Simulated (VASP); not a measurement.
# LiTlSe2 (P-4m2) in VASP: a series of runs

Aim: see how the results for LiTlSe2 move with the level of theory and the settings. Levels: PBE, r2SCAN. Tasks: single point.

Program: VASP 6.6.1. These are calculated values, not measurements. Logs are shortened: lines on timing, memory, paths and dates and some standing lists are left out, and cuts for length are marked.

## (1) The cell of the first run

Symmetry: P-4m2, No. 115, tetragonal system. The conventional cell has a = 4.264 Å, b = 4.264 Å, c = 5.980 Å, α = 90.00°, β = 90.00°, γ = 90.00°. Within 3.3 Å of Li (site symmetry -4m2) lie 4 Se at 2.53 Å. Within 3.3 Å of Se (site symmetry 2mm) lie 2 Li at 2.53 Å and 2 Tl at 2.68 Å. Tl (site symmetry -4m2) has 4 Se at 2.68 Å within 3.5 Å.

## (2) Single point, PBE

The input, INCAR:

```
PREC = Accurate
ENCUT = 750
EDIFF = 1E-6
ISMEAR = 0
SIGMA = 0.01
LREAL = F
LASPH = T
NELM = 120
ALGO = Normal
ISIF = 2
LWAVE = F
LCHARG = F
GGA = PE
NBANDS = 22
GGA_COMPAT = F
```

The input, KPOINTS:

```
Automatic mesh
0
Gamma
  6 6 4
```

The input, POSCAR:

```
LiTlSe2
1.0
    4.2639248165      0.0000000000      0.0000000000
    0.0000000000      4.2639248165      0.0000000000
    0.0000000000      0.0000000000      5.9802485813
Li Se Tl
1 2 1
Direct
    0.0000000000      0.0000000000      0.0000000000
    0.0000000000      0.5000000000      0.2292133903
    0.5000000000      0.0000000000      0.7707866097
    0.5000000000      0.5000000000      0.5000000000
```

Potentials or basis: VASP PAW PBE potentials, release 64 (Li_sv, Se, Tl_d).

Launch:

```
$ cat potpaw_PBE.64/Li_sv/POTCAR potpaw_PBE.64/Se/POTCAR potpaw_PBE.64/Tl_d/POTCAR > POTCAR
$ mpirun -np 1 vasp_std > vasp.out
```

OUTCAR:

```text
PREC = Accurate
   ENCUT = 750
   EDIFF = 1E-6
   ISMEAR = 0
   LREAL = F
   LASPH = T
   NELM = 120
   ISIF = 2
   GGA = PE

 ion  position               nearest neighbor table
   1  0.000  0.000  0.000-   2 2.53   3 2.53   2 2.53   3 2.53
   2  0.000  0.500  0.229-   1 2.53   1 2.53   4 2.68   4 2.68
   3  0.500  0.000  0.771-   1 2.53   1 2.53   4 2.68   4 2.68
   4  0.500  0.500  0.500-   2 2.68   3 2.68   3 2.68   2 2.68

  LATTYP: Found a simple tetragonal cell.
 ALAT       =     4.2639248165
 C/A-ratio  =     1.4025220516

  Lattice vectors:

 A1 = (   4.2639248165,   0.0000000000,   0.0000000000)
 A2 = (   0.0000000000,   4.2639248165,   0.0000000000)
 A3 = (   0.0000000000,   0.0000000000,   5.9802485813)

Analysis of symmetry for initial positions (statically):
=====================================================================
 Subroutine PRICEL returns:
 Original cell was already a primitive cell.

 Routine SETGRP: Setting up the symmetry group for a
 simple tetragonal supercell.

 Subroutine GETGRP returns: Found  8 space group operations
 (whereof  8 operations were pure point group operations)
 out of a pool of 16 trial point group operations.

The static configuration has the point symmetry D_2d.

Analysis of symmetry for dynamics (positions and initial velocities):
=====================================================================
 Subroutine PRICEL returns:
 Original cell was already a primitive cell.

 Routine SETGRP: Setting up the symmetry group for a
 simple tetragonal supercell.

 Subroutine GETGRP returns: Found  8 space group operations
 (whereof  8 operations were pure point group operations)
 out of a pool of 16 trial point group operations.

The dynamic configuration has the point symmetry D_2d.

 Subroutine INISYM returns: Found  8 space group operations
 (whereof  8 operations are pure point group operations),
 and found     1 'primitive' translations

----------------------------------------------------------------------------------------

                                     Primitive cell

  volume of cell :     108.7272

  direct lattice vectors                    reciprocal lattice vectors
     4.263924817  0.000000000  0.000000000     0.234525711  0.000000000  0.000000000
     0.000000000  4.263924817  0.000000000     0.000000000  0.234525711  0.000000000
     0.000000000  0.000000000  5.980248581     0.000000000  0.000000000  0.167217129

  length of vectors
     4.263924817  4.263924817  5.980248581     0.234525711  0.234525711  0.167217129

  position of ions in fractional coordinates (direct lattice)
     0.000000000  0.000000000  0.000000000
     0.000000000  0.500000000  0.229213390
     0.500000000  0.000000000  0.770786610
     0.500000000  0.500000000  0.500000000

  ion indices of the primitive-cell ions
   primitive index   ion index
                 1           1
                 2           2
                 3           3
                 4           4

----------------------------------------------------------------------------------------

 KPOINTS: Automatic mesh

Automatic generation of k-mesh.
 Grid dimensions read from file:
 generate k-points for:    6    6    4

 Generating k-lattice:

  Cartesian coordinates                     Fractional coordinates (reciprocal lattice)
     0.039087619  0.000000000  0.000000000     0.166666667  0.000000000  0.000000000
     0.000000000  0.039087619  0.000000000     0.000000000  0.166666667  0.000000000
     0.000000000  0.000000000  0.041804282     0.000000000  0.000000000  0.250000000

  Length of vectors
     0.039087619  0.039087619  0.041804282

  Shift w.r.t. Gamma in fractional coordinates (k-lattice)
     0.000000000  0.000000000  0.000000000

 Subroutine IBZKPT returns following result:
 ===========================================

 Found     30 irreducible k-points:

 Following reciprocal coordinates:
            Coordinates               Weight
  0.000000  0.000000  0.000000      1.000000
  0.166667  0.000000  0.000000      4.000000
  0.333333  0.000000  0.000000      4.000000
  0.500000  0.000000  0.000000      2.000000
  0.166667  0.166667  0.000000      4.000000
  0.333333  0.166667  0.000000      8.000000
[... 16 lines left out ...]
  0.333333  0.000000  0.500000      4.000000
  0.500000  0.000000  0.500000      2.000000
 [... further k-points ...]
   k-points           NKPTS =     30   k-points in BZ     NKDIM =     30   number of bands    NBANDS=     22
   number of dos      NEDOS =    301   number of ions     NIONS =      4
   total plane-waves  NPLWV =  86400
   dimension x,y,z NGX =    40 NGY =   40 NGZ =   54
   dimension x,y,z NGXF=    80 NGYF=   80 NGZF=  108
   ions per type =               1   2   1
   NGX,Y,Z   is equivalent  to a cutoff of  15.60, 15.60, 15.01 a.u.
   NGXF,Y,Z  is equivalent  to a cutoff of  31.19, 31.19, 30.02 a.u.
 SYSTEM =  unknown system
   PREC   = accura    normal or accurate (medium, high low for compatibility)
   ISTART =      0    job   : 0-new  1-cont  2-samecut
   ICHARG =      2    charge: 1-file 2-atom 10-const
   ISPIN  =      1    spin polarized calculation?
   LNONCOLLINEAR =      F non collinear calculations
   LSORBIT =      F    spin-orbit coupling
   LASPH  =      T    aspherical Exc in radial PAW
   ENCUT  =  750.0 eV  55.12 Ry    7.42 a.u.   9.52  9.52 13.35*2*pi/ulx,y,z
   NELM   =    120;   NELMIN=  2; NELMDL= -5     # of ELM steps
   EDIFF  = 0.1E-05   stopping-criterion for ELM
   LREAL  =      F    real-space projection
   EDIFFG = 0.1E-04   stopping-criterion for IOM
   NSW    =      0    number of steps for IOM
   IBRION =     -1    ionic relax: 0-MD 1-quasi-New 2-CG
   NFREE  =      0    steps in history (QN), initial steepest desc. (CG)
   ISIF   =      2    stress and relaxation
   ISYM   =      2    0-nonsym 1-usesym 2-fastsym
   POTIM  = 0.5000    time-step for ionic-motion
   TEBEG  =    0.0;   TEEND  =   0.0 temperature during run
   PSTRESS=    0.0 pullay stress
   NELECT =      28.0000    total number of electrons
   NUPDOWN=      -1.0000    fix difference up-down
   EMIN   =  10.00;   EMAX   =-10.00  energy-range for DOS
   EFERMI =   0.00;   METHOD = LEGACY
   ISMEAR =     0;   SIGMA  =   0.01  broadening in eV -4-tet -1-fermi 0-gaus
   EFERMI_NEDOS =   21; number of points for ismear=-14 and -15
   IALGO  =     38    algorithm
   IMIX   =      4    mixing-type and parameters
     AMIX     =   0.40;   BMIX     =  1.00
     AMIX_MAG =   1.60;   BMIX_MAG =  1.00
  volume/ion in A,a.u.               =      27.18       183.43
  Fermi-wavevector in a.u.,A,eV,Ry     =   1.041553  1.968250 14.760046  1.084833
  Thomas-Fermi vector in A             =   2.176179
   LORBIT       =      0    0 simple, 1 ext, 2 COOP (PROOUT), +10 PAW based schemes
   GGA     = PE    functional components
   LHFCALC =     F    Hartree Fock is set to
   AEXX    =    0.0000 exact exchange contribution
   IVDW    =     0    specifies the selected vdW correction
   LEPSILON=     F    determine dielectric tensor
   LRPA    =     F    only Hartree local field effects (RPA)
 non-spin polarized calculation
 Gauss-broadening in eV      SIGMA  =   0.01
  energy-cutoff  :      750.00
  volume of cell :      108.73
 maximum number of plane-waves:      5111
 NGX is ok and might be reduce to    40
   NGX = 19   NGY = 19   NGZ = 27

 number of electron      27.9999998 magnetization

 Free energy of the ion-electron system (eV)
  ---------------------------------------------------
  ext. energy  EPLUGINS =         0.00000000
  ---------------------------------------------------
  free energy    TOTEN  =       -13.59973424 eV

  energy without entropy =      -13.59973424  energy(sigma->0) =      -13.59973424

 E-fermi :   1.8079     XC(G=0):  -8.3693

 val. band max:        1.7364901908   @ k =   0.0000   0.0000   0.0000
 cond. band min:       2.1687185012   @ k =   0.0000   0.0000   0.0000
 fundamental gap:      0.4322283104
 Fermi energy:         1.8078962630

 k-point     1 :       0.0000    0.0000    0.0000
  band No.  band energies     occupation
      1     -42.7746      2.00000
      2     -10.6526      2.00000
      3     -10.3581      2.00000
      4      -9.0644      2.00000
      5      -9.0644      2.00000
      6      -8.9515      2.00000
[... 14 lines left out ...]
     21      10.8481      0.00000
     22      12.3392      0.00000

 k-point     2 :       0.1667    0.0000    0.0000
  band No.  band energies     occupation
      1     -42.7745      2.00000
      2     -10.6076      2.00000
      3     -10.3636      2.00000
      4      -9.0626      2.00000
      5      -9.0198      2.00000
      6      -8.9288      2.00000
[... 14 lines left out ...]
     21      10.7972      0.00000
     22      11.4332      0.00000

 k-point     3 :       0.3333    0.0000    0.0000
  band No.  band energies     occupation
      1     -42.7744      2.00000
      2     -10.5149      2.00000
      3     -10.3848      2.00000
      4      -9.0588      2.00000
      5      -8.9680      2.00000
      6      -8.8715      2.00000
[... 14 lines left out ...]
     21      10.2392      0.00000
     22      10.2706      0.00000
[... 476 lines left out ...]
 k-point    23 :       0.3333    0.0000    0.5000
  band No.  band energies     occupation
      1     -42.7744      2.00000
      2     -10.4804      2.00000
      3     -10.3976      2.00000
      4      -9.0606      2.00000
      5      -8.9496      2.00000
      6      -8.8713      2.00000
[... 14 lines left out ...]
     21       9.4809      0.00000
     22       9.9824      0.00000

 k-point    24 :       0.5000    0.0000    0.5000
  band No.  band energies     occupation
      1     -42.7744      2.00000
      2     -10.4651      2.00000
      3     -10.3972      2.00000
      4      -9.0585      2.00000
      5      -8.9430      2.00000
      6      -8.8804      2.00000
[... 14 lines left out ...]
     21       9.8713      0.00000
     22      10.1853      0.00000

 [... further k-points ...]

------------------------ aborting loop because EDIFF is reached ----------------------------------------

  FORCE on cell =-STRESS in cart. coord.  units (eV):
  Direction    XX          YY          ZZ          XY          YZ          ZX
  --------------------------------------------------------------------------------------
  -------------------------------------------------------------------------------------
  Total        0.8915108      0.8915108      0.9560209      0.0000000      0.0000000     -0.0000000
  in kB       13.1370809     13.1370809     14.0876855      0.0000000      0.0000000     -0.0000000
  external PRESSURE =      13.4539491 kB  Pullay stress =       0.0000000 kB

 VOLUME and BASIS-vectors are now :
 -----------------------------------------------------------------------------
  energy-cutoff  :      750.00
  volume of cell :      108.73
      direct lattice vectors                 reciprocal lattice vectors
     4.263924817  0.000000000  0.000000000     0.234525711  0.000000000  0.000000000
     0.000000000  4.263924817  0.000000000     0.000000000  0.234525711  0.000000000
     0.000000000  0.000000000  5.980248581     0.000000000  0.000000000  0.167217129

 POSITION                                       TOTAL-FORCE (eV/Angst)
 -----------------------------------------------------------------------------------
      0.00000      0.00000      0.00000        -0.000000      0.000000     -0.000000
      0.00000      2.13196      1.37075        -0.000000      0.000000     -0.205733
      2.13196      0.00000      4.60950         0.000000      0.000000      0.205733
      2.13196      2.13196      2.99012        -0.000000      0.000000     -0.000000
 -----------------------------------------------------------------------------------
    total drift:                               -0.000000      0.000000     -0.000000

  FREE ENERGIE OF THE ION-ELECTRON SYSTEM (eV)
  ---------------------------------------------------
  free  energy   TOTEN  =       -13.5997342366 eV

  energy  without entropy=      -13.5997342366  energy(sigma->0) =      -13.59973424
```

Run time: 1.9 min. Hardware: 1 thread of Intel Xeon 8481C, shared host; peak memory 0.36 GiB.

Results:

- Free energy: -13.5997 eV
- Pressure: 1.3 GPa
- Largest force: 0.206 eV/Å
- Band gap on the k mesh: 0.43 eV

Forces in eV/Å, atoms in the order of the input:
```
Li   0.000  0.000  0.000
Se   0.000  0.000 -0.206
Se   0.000  0.000  0.206
Tl   0.000  0.000  0.000
```

Levels at points of the mesh, in eV from the valence-band top:
```csv
k point,band 11,band 12,band 13,band 14,band 15,band 16,band 17,band 18
"(0.00, 0.00, 0.00)",-1.68,-0.23,0.00,0.00,0.43,3.27,5.18,5.77
"(0.50, 0.00, 0.00)",-2.10,-1.67,-0.97,-0.46,2.18,5.38,5.53,6.27
"(0.50, 0.50, 0.00)",-2.00,-1.70,-1.70,-1.08,1.60,3.26,3.26,6.49
"(0.00, 0.00, 0.50)",-1.19,-1.19,-0.71,-0.71,2.05,3.36,5.01,6.71
"(0.50, 0.00, 0.50)",-0.90,-0.87,-0.53,-0.45,0.75,4.86,5.65,6.14
"(0.50, 0.50, 0.50)",-2.02,-2.02,-1.71,-1.47,3.07,5.23,5.23,6.92
```

Caveat: spin-orbit coupling is left out, which moves the levels of the heavy elements. A k mesh can miss the band edges.

## (3) Single point, r2SCAN

POSCAR is that of step 2.

The input, INCAR.step1:

```
SYSTEM = LiTlSe2
ALGO = Normal
EDIFF = 1E-5
ENCUT = 830
GGA = PE
GGA_COMPAT = .False.
ISMEAR = 0
LASPH = .True.
LCHARG = .False.
LREAL = .False.
LWAVE = .True.
NBANDS = 22
NELM = 120
PREC = Accurate
SIGMA = 0.01
```

The input, INCAR.step2:

```
SYSTEM = LiTlSe2
ALGO = Normal
EDIFF = 1E-6
ENCUT = 830
GGA_COMPAT = .False.
ISIF = 2
ISMEAR = 0
ISTART = 1
LASPH = .True.
LCHARG = .False.
LMIXTAU = .True.
LREAL = .False.
LWAVE = .False.
METAGGA = R2SCAN
NBANDS = 22
NELM = 120
PREC = Accurate
SIGMA = 0.01
```

The input, KPOINTS:

```
k-points
0
Gamma
  4 4 2
  0 0 0
```

Potentials or basis: VASP PAW PBE potentials, release 64 (Li_sv, Se, Tl_d).

Launch:

```
$ cat potpaw_PBE.64/Li_sv/POTCAR potpaw_PBE.64/Se/POTCAR potpaw_PBE.64/Tl_d/POTCAR > POTCAR
$ cp INCAR.step1 INCAR
$ mpirun -np 1 vasp_std > vasp.out
$ cp INCAR.step2 INCAR
$ mpirun -np 1 vasp_std > vasp.out
```

It took 3.4 min on 1 thread of Intel Xeon 8481C, shared host; peak memory 0.35 GiB.

It converged, with:

| Property | Result |
| --- | --- |
| Free energy | -87.1299 eV |
| Pressure | 0.0 GPa |
| Largest force | 0.018 eV/Å |
| Band gap on the k mesh | 0.71 eV |

Forces on the atoms (eV/Å):
```
Li   0.000  0.000  0.000
Se   0.000  0.000 -0.018
Se   0.000  0.000  0.018
Tl   0.000  0.000  0.000
```

Stress tensor (GPa, compression positive):
```
 0.06  0.00  0.00
 0.00  0.06  0.00
 0.00  0.00 -0.04
```

Levels at points of the mesh, in eV from the valence-band top:
| k point | band 12 | band 13 | band 14 | band 15 | band 16 | band 17 |
| --- | --- | --- | --- | --- | --- | --- |
| (0.00, 0.00, 0.00) | -0.22 | 0.00 | 0.00 | 0.71 | 3.63 | 5.68 |
| (0.50, 0.00, 0.00) | -1.67 | -0.98 | -0.47 | 2.46 | 5.82 | 5.95 |
| (0.50, 0.50, 0.00) | -1.73 | -1.73 | -1.11 | 1.84 | 3.62 | 3.62 |
| (0.00, 0.00, 0.50) | -1.22 | -0.71 | -0.71 | 2.28 | 3.78 | 5.49 |
| (0.50, 0.00, 0.50) | -0.87 | -0.54 | -0.46 | 1.02 | 5.42 | 6.10 |
| (0.50, 0.50, 0.50) | -2.05 | -1.71 | -1.51 | 3.36 | 5.60 | 5.60 |

Caveat: the k points lie up to 0.53 Å⁻¹ apart; the PAW data sets were made with another functional, which shifts forces and pressure a little; spin-orbit coupling is left out, which moves the levels of the heavy elements. A k mesh can miss the band edges.

## (4) Single point, PBE

The input, INCAR:

```
SYSTEM = LiTlSe2
PREC     = Accurate       ! precision mode
ENCUT    = 750            ! plane-wave cutoff, eV
EDIFF    = 1E-6           ! SCF threshold, eV
ISMEAR   = 0              ! smearing method
SIGMA    = 0.01           ! smearing width, eV
LREAL    = .FALSE.        ! projectors in reciprocal space
LASPH    = .TRUE.         ! aspherical terms in the spheres
NELM     = 120            ! most SCF steps
ALGO     = Normal         ! electronic algorithm
ISIF     = 2              ! what is computed and relaxed
LWAVE    = .FALSE.        ! write WAVECAR
LCHARG   = .FALSE.        ! write CHGCAR
GGA      = PE             ! functional
NBANDS   = 22             ! bands
GGA_COMPAT= .FALSE.
```

The input, KPOINTS:

```
regular mesh
0
G
  4 4 4
  0 0 0
```

POSCAR is that of step 3.

Launch:

```
$ cat potpaw_PBE.64/Li_sv/POTCAR potpaw_PBE.64/Se/POTCAR potpaw_PBE.64/Tl_d/POTCAR > POTCAR
$ mpirun -np 1 vasp_std > vasp.out
```

It took 55 s on 1 thread of Intel Xeon 8481C, shared host; peak memory 0.32 GiB.

Results (log left out):

| Quantity | Value |
| --- | --- |
| Free energy | -13.5715 eV |
| Pressure | 1.4 GPa |
| Largest force | 0.209 eV/Å |
| Band gap on the k mesh | 0.43 eV |

Forces on the atoms (eV/Å):
```
Li   0.000  0.000  0.000
Se   0.000  0.000 -0.209
Se   0.000  0.000  0.209
Tl   0.000  0.000  0.000
```

Stress tensor (GPa, compression positive):
```
1.44 0.00 0.00
0.00 1.44 0.00
0.00 0.00 1.36
```

Levels at points of the mesh, in eV from the valence-band top:
| k point | band 11 | band 12 | band 13 | band 14 | band 15 | band 16 | band 17 | band 18 |
| --- | --- | --- | --- | --- | --- | --- | --- | --- |
| (0.00, 0.00, 0.00) | -1.69 | -0.23 | 0.00 | 0.00 | 0.43 | 3.26 | 5.17 | 5.76 |
| (0.50, 0.00, 0.00) | -2.11 | -1.67 | -0.97 | -0.46 | 2.18 | 5.38 | 5.53 | 6.26 |
| (0.50, 0.50, 0.00) | -2.00 | -1.70 | -1.70 | -1.08 | 1.60 | 3.25 | 3.25 | 6.48 |
| (0.00, 0.00, 0.50) | -1.20 | -1.20 | -0.71 | -0.71 | 2.05 | 3.36 | 5.01 | 6.71 |
| (0.50, 0.00, 0.50) | -0.90 | -0.87 | -0.53 | -0.45 | 0.75 | 4.85 | 5.64 | 6.13 |
| (0.50, 0.50, 0.50) | -2.03 | -2.03 | -1.71 | -1.48 | 3.07 | 5.22 | 5.22 | 6.92 |

Caveat: spin-orbit coupling is left out, which moves the levels of the heavy elements. A k mesh can miss the band edges.

## (5) The runs side by side

| level | k mesh | cutoff (eV) | gap on the mesh (eV) | pressure (GPa) | largest force (eV/Å) |
| --- | --- | --- | --- | --- | --- |
| PBE | 6 × 6 × 4 | 750 | 0.43 | 1.3 | 0.21 |
| r2SCAN | 4 × 4 × 2 | 830 | 0.71 | 0.0 | 0.02 |
| PBE | 4 × 4 × 4 | 750 | 0.43 | 1.4 | 0.21 |

Alike in all rows: task single point; potentials or basis VASP PAW PBE potentials, release 64 (Li_sv, Se, Tl_d); no spin polarisation; cell as given; smearing gaussian 0.01 eV.

Caveats: some runs use coarse meshes; spin-orbit coupling is left out, which moves the levels of the heavy elements; the PAW data sets were made with another functional, which shifts forces and pressure a little (at least some runs).

Absolute energies hang on the potentials; compare differences alone.
